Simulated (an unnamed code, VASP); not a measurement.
## ZnF2: VASP beside the unnamed code

File INCAR:

```
SYSTEM = ZnF2
PREC = Accurate ; ENCUT = 600
EDIFF = 1E-6 ; ISMEAR = 0
SIGMA = 0.01 ; LREAL = .FALSE.
LASPH = .TRUE. ; NELM = 120
ALGO = Normal ; ISIF = 2
LWAVE = .FALSE. ; LCHARG = .TRUE.
GGA = PE ; LELF = .TRUE.
LVHAR = .TRUE. ; NBANDS = 20
GGA_COMPAT = .FALSE.
```

The input KPOINTS:

```
regular mesh
0
G
  8 8 8
  0 0 0
```

File POSCAR:

```
ZnF2
1.0
    0.0000000000      2.4750000000      2.4750000000
    2.4750000000      0.0000000000      2.4750000000
    2.4750000000      2.4750000000      0.0000000000
Zn F
1 2
Direct
    0.0000000000      0.0000000000      0.0000000000
    0.2500000000      0.2500000000      0.2500000000
    0.7500000000      0.7500000000      0.7500000000
```

Input for the unnamed code:

```yaml
crystal:
  lattice:
    - [0.0, 2.475, 2.475]
    - [2.475, 0.0, 2.475]
    - [2.475, 2.475, 0.0]
  atoms:
    - { symbol: Zn, position: [0.0, 0.0, 0.0] }
    - { symbol: F, position: [0.25, 0.25, 0.25] }
    - { symbol: F, position: [0.75, 0.75, 0.75] }
scf:
  occupations: { method: fixed }
output:
  forces: true
  stress: true
  eigenvalues: true
hamiltonian:
  xc: pbe
basis:
  ecutwfc: 560
kpoints:
  mp_grid: { grid: [8, 8, 8] }
```

Alike in both runs: task single point; functional PBE; k mesh 8 × 8 × 8; no spin polarisation.

|  | VASP | unnamed code |
| --- | --- | --- |
| version | VASP 6.6.1 | unnamed code |
| potentials or method | VASP PAW PBE potentials, release 64 (Zn, F), cutoff 600 eV | scalar-relativistic, plane waves, PAW |
| occupations | gaussian, width 0.01 eV | fixed |
| valence electrons in the cell | 26 | 26 |

The unnamed code gave:

```
gap on the k mesh at the Fermi level (eV) : 3.66
least direct gap on the mesh (eV)         : 4.35
pressure (GPa)                            : 10.5
```

Q: Estimate VASP's values.

A: gap on the k mesh at the Fermi level (eV): 3.61; least direct gap on the mesh (eV): 4.27; pressure (GPa): 10.8.

How long it took:

|  | VASP | unnamed code |
| --- | --- | --- |
| wall time | not given | 1.4 s |
| run on | 1 core | 1 thread |
| processor | Intel Xeon Platinum 8259CL (Skylake/Cascade Lake) | Intel Xeon at 2.3 GHz |
| launch command | `mpirun -np 1 vasp_std > vasp.out` | `dft run input.yaml --threads 1 --pin off --max-ram 2867MiB --backend cpu --events-out ev --progress --plain --runs-dir out` |

Each run was timed once on a host shared with other jobs, which can slow it. A time includes anything else that the run computed. The unnamed code was a development build. These times show the scale of the cost.
